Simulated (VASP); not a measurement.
**Si16HC16 (a cell with a defect): single point with LDA**

Si16HC16 (a cell with a defect):

```
Si C H
1.0
     6.18792    0.00000    0.00000
    -3.09396    5.35890    0.00000
     0.00000    0.00000   10.12878
Si C H
16 16 1
Direct
  0.33367 0.16203 0.93942
  0.17275 0.33728 0.43677
  0.00222 0.00264 0.68628
  0.00226 0.00093 0.18679
  0.33320 0.66573 0.93922
  0.17153 0.83621 0.43562
  0.00047 0.49374 0.68624
  0.00180 0.50222 0.18695
  0.83424 0.16452 0.93756
  0.67352 0.33256 0.43453
  0.50267 0.99734 0.68584
  0.50140 0.00106 0.18685
  0.83203 0.66396 0.93741
  0.67341 0.84275 0.43423
  0.47383 0.48231 0.69709
  0.50289 0.50180 0.18640
  0.33097 0.15495 0.75128
  0.17039 0.33722 0.24957
  0.00739 0.00440 0.50009
  0.99974 0.99796 0.99901
  0.33052 0.66542 0.75134
  0.16790 0.83573 0.24920
  0.00736 0.50191 0.49998
  0.99913 0.49894 0.99908
  0.83418 0.16276 0.74997
  0.66786 0.33564 0.24902
  0.50424 0.00152 0.49996
  0.50152 0.99914 0.00043
  0.82742 0.65894 0.74244
  0.66840 0.83592 0.24880
  0.51817 0.50967 0.50416
  0.49957 0.49829 0.99882
  0.72883 0.62353 0.60276
```

| Property | Result |
| --- | --- |
| Program | VASP 6.6.1 |
| Task | single point |
| Functional | LDA |
| Potentials or basis | VASP PAW LDA potentials, release 64 (Si, C, H) |
| Cutoff | 520 eV |
| k mesh | 1 × 1 × 1, shifted |
| Occupations | fermi-dirac, width 0.01 eV |
| Spin | no spin polarisation |
| Dipole correction | no |
| Charge | 1 |
| Further INCAR settings | LREAL = Auto; ALGO = Normal; EDIFF = 1e-06; NBANDS = 86; NELECT = 128.0 |

| Quantity | Value |
| --- | --- |
| Largest force | 0.284 eV/Å |

Forces on the atoms (eV/Å):
```
Si  -0.113  0.054 -0.015
Si   0.100 -0.032 -0.030
Si   0.073 -0.120  0.029
Si  -0.086  0.080 -0.007
Si  -0.119  0.068  0.007
Si   0.089 -0.050 -0.009
Si   0.146 -0.045 -0.021
Si  -0.065  0.048 -0.024
Si  -0.104  0.069  0.013
Si   0.091 -0.059  0.026
Si   0.100 -0.042 -0.008
Si  -0.081  0.059 -0.019
Si  -0.097  0.051 -0.011
Si   0.097  0.020 -0.050
Si   0.089 -0.009  0.025
Si  -0.092  0.065 -0.020
C   -0.171  0.079  0.039
C    0.132 -0.122  0.016
C   -0.076  0.058 -0.016
C    0.070 -0.058  0.021
C   -0.169  0.091 -0.017
C    0.159 -0.096  0.002
C   -0.126  0.029  0.014
C    0.082 -0.035 -0.018
C   -0.161  0.081 -0.029
C    0.165 -0.095  0.009
C   -0.083  0.062  0.024
C    0.075 -0.069  0.012
C   -0.191  0.210  0.003
C    0.145 -0.100  0.018
C   -0.032 -0.081  0.099
C    0.082 -0.039  0.019
H    0.073 -0.070 -0.081
```

Levels at points of the mesh, in eV from the Fermi level:
| k point | band 61 | band 62 | band 63 | band 64 | band 65 | band 66 | band 67 | band 68 |
| --- | --- | --- | --- | --- | --- | --- | --- | --- |
| (0.25, 0.25, 0.25) | -0.89 | -0.75 | -0.61 | -0.29 | 3.48 | 3.84 | 4.08 | 4.31 |

It took 7.1 min on 1 thread of Intel Xeon 8481C, with other jobs on the host, peak memory 0.39 GiB.

Caveat: the k points lie up to 0.59 Å⁻¹ apart; the cell carries a net charge on a neutralising background, which shifts energy and pressure; the cell is charged against a uniform background, so pressure and absolute levels hang on convention.
